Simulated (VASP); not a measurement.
# CuO (C2/c) in VASP: notebook

The runs below take CuO through single point, relaxation of cell and atoms, with PBEsol+D4, LDA, PBEsol+U, BLYP.

Program: VASP 6.6.1. These are calculated values, not measurements. Logs are shortened: lines on timing, memory, paths and dates and some standing lists are left out, and cuts for length are marked.

## (1) The cell of the first run

The structure is monoclinic, space group C2/c (No. 15). Conventional cell: a = 4.684 Å, b = 3.423 Å, c = 5.129 Å, α = 90.00°, β = 99.54°, γ = 90.00°. Cu (site symmetry -1) has 4 O at 1.95 to 1.96 Å within 2.6 Å. O (site symmetry 2) has 6 Cu at 1.95 to 2.78 Å and 6 O at 2.62 to 2.90 Å within 3.0 Å.

## (2) Single point, PBEsol+D4

Contents of INCAR:

```
PREC = Accurate ; ENCUT = 820
EDIFF = 1E-6 ; ISMEAR = -1
SIGMA = 0.05 ; LREAL = False
LASPH = True ; NELM = 120
ALGO = Normal ; ISIF = 2
LWAVE = False ; LCHARG = True
GGA = PS ; IVDW = 13
LELF = True ; LVHAR = True
NBANDS = 33 ; GGA_COMPAT = False
```

Contents of KPOINTS:

```
regular mesh
0
Gamma
  10 10 5
```

Contents of POSCAR:

```
CuO
1.0
    2.3418500000     -1.7113000000      0.0000000000
    2.3418500000      1.7113000000      0.0000000000
   -0.8500274268      0.0000000000      5.0578693947
Cu O
2 2
Direct
    0.5000000000      0.0000000000      0.5000000000
    0.0000000000      0.5000000000      0.0000000000
    0.4184000000      0.5816000000      0.7500000000
    0.5816000000      0.4184000000      0.2500000000
```

Potentials or basis: VASP PAW PBE potentials, release 64 (Cu_sv_GW, O).

Started as:

```bash
> cat potpaw_PBE.64/Cu_sv_GW/POTCAR potpaw_PBE.64/O/POTCAR > POTCAR
> mpirun -np 1 vasp_std > vasp.out
```

OUTCAR:

```text
PREC = Accurate
   ENCUT = 820
   EDIFF = 1E-6
   ISMEAR = -1
   LREAL = False
   LASPH = True
   NELM = 120
   ISIF = 2
   GGA = PS
   IVDW = 13

 ion  position               nearest neighbor table
   1  0.500  0.000  0.500-   3 1.95   4 1.95   4 1.96   3 1.96
   2  0.000  0.500  0.000-   4 1.95   3 1.95   4 1.96   3 1.96
   3  0.418  0.582  0.750-   2 1.95   1 1.95   2 1.96   1 1.96
   4  0.582  0.418  0.250-   1 1.95   2 1.95   2 1.96   1 1.96

  LATTYP: Found a base centered monoclinic cell.
 ALAT       =     4.6837000000
 B/A-ratio  =     0.7307470589
 C/A-ratio  =     1.0950317057
 COS(beta)  =    -0.1657361228

  Lattice vectors:

 A1 = (   2.3418500000,  -1.7113000000,   0.0000000000)
 A2 = (   2.3418500000,   1.7113000000,   0.0000000000)
 A3 = (  -0.8500274268,   0.0000000000,   5.0578693947)

Analysis of symmetry for initial positions (statically):
=====================================================================
 Subroutine PRICEL returns:
 Original cell was already a primitive cell.

 Routine SETGRP: Setting up the symmetry group for a
 base centered monoclinic supercell.

 Subroutine GETGRP returns: Found  4 space group operations
 (whereof  2 operations were pure point group operations)
 out of a pool of  4 trial point group operations.

The static configuration has the point symmetry S_2 .
 The point group associated with its full space group is C_2h.

Analysis of symmetry for dynamics (positions and initial velocities):
=====================================================================
 Subroutine PRICEL returns:
 Original cell was already a primitive cell.

 Routine SETGRP: Setting up the symmetry group for a
 base centered monoclinic supercell.

 Subroutine GETGRP returns: Found  4 space group operations
 (whereof  2 operations were pure point group operations)
 out of a pool of  4 trial point group operations.

The dynamic configuration has the point symmetry S_2 .
 The point group associated with its full space group is C_2h.

 Subroutine INISYM returns: Found  4 space group operations
 (whereof  2 operations are pure point group operations),
 and found     1 'primitive' translations

----------------------------------------------------------------------------------------

                                     Primitive cell

  volume of cell :      40.5399

  direct lattice vectors                    reciprocal lattice vectors
     2.341850000 -1.711300000  0.000000000     0.213506416 -0.292175539  0.035881968
     2.341850000  1.711300000  0.000000000     0.213506416  0.292175539  0.035881968
[... 92 lines left out ...]
   NSW    =      0    number of steps for IOM
   IBRION =     -1    ionic relax: 0-MD 1-quasi-New 2-CG
   NFREE  =      0    steps in history (QN), initial steepest desc. (CG)
   ISIF   =      2    stress and relaxation
   ISYM   =      2    0-nonsym 1-usesym 2-fastsym
   POTIM  = 0.5000    time-step for ionic-motion
   TEBEG  =    0.0;   TEEND  =   0.0 temperature during run
   PSTRESS=    0.0 pullay stress
   NELECT =      50.0000    total number of electrons
   NUPDOWN=      -1.0000    fix difference up-down
   EMIN   =  10.00;   EMAX   =-10.00  energy-range for DOS
   EFERMI =   0.00;   METHOD = LEGACY
   ISMEAR =    -1;   SIGMA  =   0.05  broadening in eV -4-tet -1-fermi 0-gaus
   EFERMI_NEDOS =   21; number of points for ismear=-14 and -15
   IALGO  =     38    algorithm
   IMIX   =      4    mixing-type and parameters
     AMIX     =   0.40;   BMIX     =  1.00
     AMIX_MAG =   1.60;   BMIX_MAG =  1.00
  volume/ion in A,a.u.               =      10.13        68.39
  Fermi-wavevector in a.u.,A,eV,Ry     =   1.755647  3.317692 41.937193  3.082297
  Thomas-Fermi vector in A             =   2.825352
   LORBIT       =      0    0 simple, 1 ext, 2 COOP (PROOUT), +10 PAW based schemes
   GGA     = PS    functional components
   LHFCALC =     F    Hartree Fock is set to
   AEXX    =    0.0000 exact exchange contribution
   IVDW    =    13    specifies the selected vdW correction
   LEPSILON=     F    determine dielectric tensor
   LRPA    =     F    only Hartree local field effects (RPA)
 non-spin polarized calculation
  energy-cutoff  :      820.00
  volume of cell :       40.54
 maximum number of plane-waves:      2181
   NGX = 13   NGY = 13   NGZ = 23

 number of electron      49.9999994 magnetization

 Free energy of the ion-electron system (eV)
  ---------------------------------------------------
  ext. energy  EPLUGINS =         0.00000000
  ---------------------------------------------------
  free energy    TOTEN  =       -21.53156020 eV

  energy without entropy =      -21.51225553  energy(sigma->0) =      -21.52190787

 E-fermi :   5.5804     XC(G=0): -12.5577

 val. band max:        5.5797196232   @ k =   0.5000  -0.0000   0.0000
 cond. band min:       5.5863510621   @ k =   0.5000   0.1000   0.2000
 fundamental gap:      0.0066314390
 Fermi energy:         5.5803927415

 k-point     1 :       0.0000    0.0000    0.0000
  band No.  band energies     occupation
      1    -106.6868      2.00000
      2    -106.6863      2.00000
      3     -64.3678      2.00000
      4     -64.3677      2.00000
      5     -64.3352      2.00000
      6     -64.3263      2.00000
[... 853 lines left out ...]
     32      18.7723      0.00000
     33      19.8435      0.00000

 [... further k-points ...]

------------------------ aborting loop because EDIFF is reached ----------------------------------------

  DFT-D4 for vdW energy calculation

  Edisp (eV):   -0.72483

  FORCE on cell =-STRESS in cart. coord.  units (eV):
  Direction    XX          YY          ZZ          XY          YZ          ZX
  --------------------------------------------------------------------------------------
  -------------------------------------------------------------------------------------
  Total      -1.64424    -0.90885    -2.01072     0.00000     0.00000    -0.12490
  in kB     -64.98210   -35.91881   -79.46561     0.00000     0.00000    -4.93614
  external pressure =      -60.12 kB  Pullay stress =        0.00 kB

 VOLUME and BASIS-vectors are now :
 -----------------------------------------------------------------------------
  energy-cutoff  :      820.00
  volume of cell :       40.54
      direct lattice vectors                 reciprocal lattice vectors
     2.341850000 -1.711300000  0.000000000     0.213506416 -0.292175539  0.035881968
     2.341850000  1.711300000  0.000000000     0.213506416  0.292175539  0.035881968
    -0.850027427  0.000000000  5.057869395     0.000000000  0.000000000  0.197711709

 POSITION                                       TOTAL-FORCE (eV/Angst)
 -----------------------------------------------------------------------------------
      0.74591     -0.85565      2.52893        -0.000000     -0.000000      0.000000
      1.17092      0.85565      0.00000        -0.000000      0.000000      0.000000
      1.70433      0.27928      3.79340        -0.000000     -0.353505      0.000000
      2.12934     -0.27928      1.26447         0.000000      0.353505      0.000000
 -----------------------------------------------------------------------------------
    total drift:                                0.000000      0.000000      0.000000

  FREE ENERGIE OF THE ION-ELECTRON SYSTEM (eV)
  ---------------------------------------------------
  free  energy   TOTEN  =       -22.2563929275 eV

  energy  without entropy=      -22.2370882560  energy(sigma->0) =      -22.24674059
```

OSZICAR:

```text
N       E                     dE             d eps       ncg     rms          rms(c)
DAV:   1     0.106961716666E+04    0.10696E+04   -0.40224E+04 14463   0.595E+03
DAV:   2     0.852035338620E+02   -0.98441E+03   -0.94667E+03 15543   0.139E+03
DAV:   3    -0.226635705847E+02   -0.10787E+03   -0.10536E+03 17933   0.514E+02
DAV:   4    -0.272602479103E+02   -0.45967E+01   -0.45673E+01 15042   0.124E+02
DAV:   5    -0.274516115755E+02   -0.19136E+00   -0.19115E+00 16148   0.220E+01    0.174E+01
DAV:   6    -0.262810855712E+02    0.11705E+01   -0.48633E+01 16260   0.358E+02    0.168E+01
DAV:   7    -0.214829130288E+02    0.47982E+01   -0.16263E+01 15108   0.292E+02    0.379E+00
DAV:   8    -0.215522484386E+02   -0.69335E-01   -0.15138E+00 14828   0.122E+01    0.189E+00
DAV:   9    -0.215332688287E+02    0.18980E-01   -0.59872E-02 17300   0.117E+01    0.423E-01
DAV:  10    -0.215314793841E+02    0.17894E-02   -0.61497E-03 17860   0.358E+00    0.148E-01
DAV:  11    -0.215316015259E+02   -0.12214E-03   -0.84634E-04 16620   0.560E-01    0.565E-02
DAV:  12    -0.215315602887E+02    0.41237E-04   -0.14305E-04 16780   0.268E-01    0.107E-02
DAV:  13    -0.215315601184E+02    0.17036E-06   -0.17592E-05 14452   0.169E-01    0.513E-03
DAV:  14    -0.215315602041E+02   -0.85729E-07   -0.39990E-07  6980   0.590E-02
   1 F= -.22256393E+02 E0= -.22246741E+02  d E =-.193047E-01
```

stdout:

```text
POSCAR found type information on POSCAR CuO
 POSCAR found :  2 types and       4 ions
 scaLAPACK will be used
 -----------------------------------------------------------------------------
|                                                                             |
|                                                                             |
|     You enforced a specific xc type in the INCAR file but a different       |
|     I HOPE YOU KNOW WHAT YOU ARE DOING!                                     |
|                                                                             |
 -----------------------------------------------------------------------------

 LDA part: xc-table for (Slater+PW92), standard interpolation
 POSCAR, INCAR and KPOINTS ok, starting setup
 FFT: planning ... GRIDC
 FFT: planning ... GRID_SOFT
 FFT: planning ... GRID
 WAVECAR not read
 entering main loop
```

It took 4.5 min on 1 thread of Intel Xeon 6975P-C (Granite Rapids), shared host; peak memory 0.46 GiB.

What came out:

```yaml
Free_energy: -22.2564 eV
Pressure: -6.0 GPa
Largest_force: 0.354 eV/Å
Band_gap_on_the_k_mesh: zero (bands 25 and 26 overlap by 0.60 eV)
Dispersion_energy_per_atom: -0.181 eV
```

Forces in eV/Å, atoms in the order of the input:
```
Cu   0.000  0.000  0.000
Cu   0.000  0.000  0.000
O    0.000 -0.354  0.000
O    0.000  0.354  0.000
```

Caveat: the cell stands under tension; the PAW data sets were made with another functional, which shifts forces and pressure a little; semilocal functionals often make such compounds metallic where correlation or magnetic order opens a gap, which also shifts bond lengths.

## (3) Relaxation of cell and atoms, LDA

Contents of INCAR:

```
PREC = Accurate
ENCUT = 820
EDIFF = 1E-7
ISMEAR = -1
SIGMA = 0.05
LREAL = False
LASPH = True
NELM = 120
ALGO = Normal
ISIF = 3
LWAVE = False
LCHARG = False
GGA = CA
IBRION = 2
NSW = 60
EDIFFG = -0.01
GGA_COMPAT = False
NELMIN = 4
```

Contents of KPOINTS:

```
Automatic mesh
0
Gamma
  10 10 5
```

POSCAR is that of step 2.

Potentials or basis: VASP PAW LDA potentials, release 64 (Cu_sv_GW, O).

Started as:

```bash
> cat potpaw_LDA.64/Cu_sv_GW/POTCAR potpaw_LDA.64/O/POTCAR > POTCAR
> mpirun -np 1 vasp_std > vasp.out
```

Run time: 67 min. Hardware: 1 thread of Intel Xeon 6975P-C (Granite Rapids), shared host; peak memory 0.44 GiB.

The run converged. Its results:

* Free energy: -23.6210 eV
* Relaxed volume: 10.15 Å³/atom
* Relaxed cell: a = 2.846 Å, b = 2.846 Å, c = 5.056 Å, α = 91.86°, β = 91.86°, γ = 82.73°
* Space group after relaxing (to 0.1 Å): C2/c (No. 15)
* Energy gained by relaxing: 35.3 meV/atom
* Ionic steps: 33
* Pressure after relaxing: 0.0 GPa
* Band gap on the k mesh: zero (bands 25 and 26 overlap by 0.92 eV)

Stress tensor (GPa, compression positive):
```
 0.07  0.00 -0.11
 0.00 -0.07  0.00
-0.11  0.00  0.10
```

Step by step:
```
step  energy change (eV)  largest force (eV/Å)  pressure (GPa)  volume (Å³)
   1              0.0000                0.4463           -9.83        40.54
   2             -0.0175                0.0019           11.50        37.00
   3             -0.0735                0.2281            0.57        38.58
   4             -0.0735                0.2220            0.76        38.55
   5             -0.0804                0.1553            0.71        38.64
   6             -0.0875                0.0086            0.74        38.82
   7             -0.0940                0.0356           -0.03        39.07
   8             -0.1060                0.1091           -2.29        39.81
   9             -0.1013                0.2060           -6.22        41.25
  10             -0.1087                0.1372           -3.42        40.24
  11             -0.1114                0.1367           -3.20        40.25
  12             -0.1183                0.1325           -2.49        40.27
  13             -0.1275                0.1296           -1.14        40.29
  14             -0.1285                0.1294            1.59        40.25
  15             -0.1309                0.1253            0.43        40.28
  16             -0.1323                0.1081            0.23        40.34
  17             -0.1344                0.0726           -0.15        40.47
  18             -0.1349                0.0019           -0.93        40.71
  19             -0.1353                0.0306           -0.53        40.61
  20             -0.1361                0.0206           -0.09        40.51
  21             -0.1364                0.0108            0.42        40.41
  22             -0.1365                0.0074            0.66        40.37
  23             -0.1371                0.0114            0.51        40.40
  24             -0.1380                0.0255            0.00        40.47
  25             -0.1381                0.0288           -0.06        40.48
  26             -0.1387                0.0286            0.01        40.49
  27             -0.1400                0.0318            0.14        40.50
  28             -0.1408                0.0446            0.41        40.52
  29             -0.1412                0.0201           -0.31        40.66
  30             -0.1412                0.0227           -0.30        40.65
  31             -0.1412                0.0248           -0.17        40.63
  32             -0.1412                0.0241           -0.18        40.64
  33             -0.1413                0.0013            0.03        40.59
```

Final structure:
```
Cu O
1.0
     2.13286   -1.88099    0.11982
     2.13286    1.88099    0.11982
    -0.50153    0.00000    5.03061
Cu O
2 2
Direct
  0.50000 0.00000 0.50000
  0.00000 0.50000 0.00000
  0.48570 0.51430 0.75000
  0.51430 0.48570 0.25000
```

Levels at points of the mesh, in eV from the Fermi level:
```
           k point  band 21  band 22  band 23  band 24  band 25  band 26  band 27  band 28  band 29  band 30
(0.00, 0.00, 0.00)    -2.63    -2.58    -2.55    -2.06     0.55     0.88     1.67     6.13     7.61    13.81
(0.50, 0.00, 0.00)    -2.42    -2.04    -1.70    -1.67     0.24     0.46     3.41     6.23     6.63    11.26
(0.50, 0.50, 0.00)    -2.56    -2.51    -1.66    -1.30    -1.20     1.23     1.88     7.23     8.85    11.00
```

Caveat: semilocal functionals often make such compounds metallic where correlation or magnetic order opens a gap, which also shifts bond lengths.

[end of part 1 of 3]

The gap in the log of VASP goes by the Fermi energy; the results here count the filled bands.